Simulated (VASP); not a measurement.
# Ca7S8 (a cell with a defect) in VASP: a series of runs, part 2 of 2

VASP 6.6.1. The steps go on from the part before.

## Step 3: Single point, PBEsol

INCAR

```
PREC = Accurate
ENCUT = 400
EDIFF = 1E-6
ISMEAR = 0
SIGMA = 0.05
LREAL = False
LASPH = True
NELM = 120
ALGO = Normal
ISIF = 2
LWAVE = False
LCHARG = False
GGA = PS
NBANDS = 72
NELECT = 120.0
GGA_COMPAT = False
```

KPOINTS

```
regular mesh
0
Gamma
  4 4 4
```

POSCAR

```
Ca7S8
1.0
    0.0000000000      5.6343722939     -5.6343722939
    5.6343722939      5.6343722939      0.0000000000
    5.6343722939      0.0000000000     -5.6343722939
Ca S
7 8
Direct
    0.0000000000      0.1154526123      0.4999999739
    0.5239047663     -0.0117790406      0.4951858618
    0.4760951815      0.5073116136      0.5048140860
   -0.0048141121     -0.0117790406      1.0239047402
    0.0048141121      0.5073116136      0.9760951554
    0.4999998852     -0.0144066625      1.0000000366
    0.4999999739      0.5190272931      0.9999999478
    0.2488243458      0.7544687817      0.2511756281
    0.2885190071      0.2562479766      0.2114809668
    0.7513009931      0.7324117550      0.2513010192
    0.7589013074      0.2536001218      0.2589013334
    0.2410986405      0.7714027887      0.7410986144
    0.2486988660      0.2350137568      0.7486990174
    0.7511756020      0.7544687817      0.7488243197
    0.7114808520      0.2562480654      0.7885190698
```

Potentials or basis: VASP PAW PBE potentials, release 64 (Ca_sv, S).

On the command line:

```console
$ cat potpaw_PBE.64/Ca_sv/POTCAR potpaw_PBE.64/S/POTCAR > POTCAR
$ mpirun -np 1 vasp_std > vasp.out
```

OUTCAR:

```text
PREC = Accurate
   ENCUT = 400
   EDIFF = 1E-6
   ISMEAR = 0
   LREAL = False
   LASPH = True
   NELM = 120
   ISIF = 2
   GGA = PS
   NELECT = 120.0

 ion  position               nearest neighbor table
   1  0.000  0.115  0.500-   9 2.56  15 2.56  12 2.84  11 2.84
   2  0.524  0.988  0.495-  14 2.71  10 2.82  11 2.82  13 2.83  12 2.83   9 2.93
   3  0.476  0.507  0.505-   8 2.71  13 2.82  12 2.82  10 2.83  11 2.83  15 2.93
   4  0.995  0.988  0.024-   8 2.71  10 2.82  11 2.82  13 2.83  12 2.83  15 2.93
[... 1586 lines left out ...]
  energy-cutoff  :      400.00
  volume of cell :      357.74
      direct lattice vectors                 reciprocal lattice vectors
     0.000000000  5.634372294 -5.634372294    -0.088741030  0.088741030 -0.088741030
     5.634372294  5.634372294  0.000000000     0.088741030  0.088741030  0.088741030
     5.634372294  0.000000000 -5.634372294     0.088741030 -0.088741030 -0.088741030

 POSITION                                       TOTAL-FORCE (eV/Angst)
 -----------------------------------------------------------------------------------
      3.46769      0.65050     -2.81719        -0.933411     -0.933411     -0.000000
      8.35807      8.51988     -5.74194         0.076409      0.014940      0.082432
      5.70269      5.54088     -5.52681         0.014940      0.076409     -0.082432
      5.70269     11.17525     -5.74194         0.014940      0.076409      0.082432
      8.35807      2.88551     -5.52681         0.076409      0.014940     -0.082432
      5.55320      8.37039     -2.81719         0.135638      0.135638     -0.000000
      8.55876      5.74158     -8.45156         0.033953      0.033953     -0.000000
      5.66618      5.65293     -2.81719         0.133752      0.080442     -0.000000
      2.63536      3.06942     -2.81719         0.271128     -0.100530     -0.000000
      5.54260      8.35979     -5.64903         0.106074      0.106074      0.124730
      2.88762      5.70481     -5.73468        -0.007909     -0.007909      0.099201
      8.52200      5.70481     -5.53407        -0.007909     -0.007909     -0.099201
      5.54260      2.72542     -5.61971         0.106074      0.106074     -0.124730
      8.47011      8.48336     -8.45156         0.080442      0.133752     -0.000000
      5.88661      5.45255     -8.45156        -0.100530      0.271128     -0.000000
 -----------------------------------------------------------------------------------
    total drift:                               -0.001932      0.001484     -0.001349

  FREE ENERGIE OF THE ION-ELECTRON SYSTEM (eV)
  ---------------------------------------------------
  free  energy   TOTEN  =       -72.2901278916 eV

  energy  without entropy=      -72.2901278916  energy(sigma->0) =      -72.29012789
```

OSZICAR:

```text
N       E                     dE             d eps       ncg     rms          rms(c)
DAV:   1     0.105042628202E+04    0.10504E+04   -0.49677E+04  2600   0.129E+03
DAV:   2     0.955029117471E+01   -0.10409E+04   -0.10190E+04  3232   0.395E+02
DAV:   3    -0.695127660773E+02   -0.79063E+02   -0.78723E+02  3320   0.944E+01
DAV:   4    -0.751256248512E+02   -0.56129E+01   -0.56055E+01  4664   0.236E+01
DAV:   5    -0.754603086724E+02   -0.33468E+00   -0.33463E+00  3840   0.405E+00    0.136E+01
DAV:   6    -0.724677560193E+02    0.29926E+01   -0.80955E+00  3064   0.716E+00    0.923E+00
DAV:   7    -0.722751224470E+02    0.19263E+00   -0.16927E+00  3576   0.367E+00    0.461E+00
DAV:   8    -0.722852180569E+02   -0.10096E-01   -0.23887E-01  3456   0.181E+00    0.874E-01
DAV:   9    -0.722873532694E+02   -0.21352E-02   -0.31842E-02  3888   0.547E-01    0.373E-01
DAV:  10    -0.722893724095E+02   -0.20191E-02   -0.44541E-03  4096   0.202E-01    0.154E-01
DAV:  11    -0.722900210606E+02   -0.64865E-03   -0.74797E-04  3184   0.858E-02    0.489E-02
DAV:  12    -0.722900887527E+02   -0.67692E-04   -0.11621E-04  3552   0.360E-02    0.265E-02
DAV:  13    -0.722901286835E+02   -0.39931E-04   -0.52031E-05  3264   0.223E-02    0.106E-02
DAV:  14    -0.722901278916E+02    0.79185E-06   -0.25484E-06  2568   0.563E-03
   1 F= -.72290128E+02 E0= -.72290128E+02  d E =-.589209E-12
```

It took 9.9 min on 1 thread of Intel Xeon Platinum 8488C (Sapphire Rapids), shared host; peak memory 0.51 GiB.

Results:

| Property | Result |
| --- | --- |
| Free energy | -72.2901 eV |
| Largest force | 1.320 eV/Å |

Forces on the atoms (eV/Å):
```
Ca  -0.933 -0.933  0.000
Ca   0.076  0.015  0.082
Ca   0.015  0.076 -0.082
Ca   0.015  0.076  0.082
Ca   0.076  0.015 -0.082
Ca   0.136  0.136  0.000
Ca   0.034  0.034  0.000
S    0.134  0.080  0.000
S    0.271 -0.101  0.000
S    0.106  0.106  0.125
S   -0.008 -0.008  0.099
S   -0.008 -0.008 -0.099
S    0.106  0.106 -0.125
S    0.080  0.134  0.000
S   -0.101  0.271  0.000
```

Levels at points of the mesh, in eV from the Fermi level:
| k point | band 57 | band 58 | band 59 | band 60 | band 61 | band 62 | band 63 | band 64 |
| --- | --- | --- | --- | --- | --- | --- | --- | --- |
| (0.00, 0.00, 0.00) | -0.84 | -0.30 | -0.29 | -0.23 | 1.96 | 2.04 | 2.07 | 3.54 |
| (0.50, 0.00, 0.00) | -0.95 | -0.94 | -0.49 | -0.39 | 2.90 | 3.03 | 3.18 | 3.22 |
| (0.00, 0.50, 0.00) | -0.93 | -0.85 | -0.57 | -0.45 | 3.05 | 3.23 | 3.25 | 3.33 |
| (0.50, 0.50, 0.00) | -0.92 | -0.71 | -0.68 | -0.55 | 2.43 | 2.98 | 4.01 | 4.03 |
| (0.50, 0.00, 0.50) | -0.99 | -0.82 | -0.77 | -0.59 | 2.27 | 3.60 | 3.92 | 3.93 |

Caveat: the cell carries a net charge on a neutralising background, which shifts energy and pressure; the cell is charged against a uniform background, so pressure and absolute levels hang on convention; the PAW data sets were made with another functional, which shifts forces and pressure a little.
